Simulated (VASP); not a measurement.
Runs of VASP 6.6.1 on NbN (rocksalt type). The structure is that of space group Fm-3m (No. 225), or close to it. The cells are those of the table. 

```tsv
cell	gap on the mesh (eV)	pressure (GPa)
a = 2.654 Å, angles 60.0°, 2 atoms	none	(b)
a = 2.952 Å, angles 60.0°, 2 atoms	none	(a)
a = 2.761 Å, angles 60.0°, 2 atoms	none	232.2
a = 3.017 Å, angles 60.0°, 2 atoms	none	24.7
a = 2.859 Å, angles 60.0°, 2 atoms	none	126.2
```

Alike in all rows: task single point; level LDA; potentials or basis VASP PAW LDA potentials, release 64 (Nb_sv, N); no spin polarisation; k mesh 17 × 17 × 17; cutoff (eV) 600; smearing fermi-dirac 0.1 eV.

Problem. Estimate the missing entries.

Solution. (a) 58.9; (b) 403.4.

Caveats: the cell stands under pressure.

A k mesh can miss the band edges, and the runs leave out spin-orbit coupling on Nb.

A gap of «none» marks levels without a gap at the run's occupations.

Time and hardware: 5 timed runs behind this (LDA single point; inputs of 2 atoms) took 30 to 34 s of wall time each (median 32 s), on one MPI rank of Intel Xeon Platinum 8259CL (Skylake/Cascade Lake). Launch command: `mpirun -np 1 vasp_std > vasp.out`. The hosts were shared, so the times are rough.
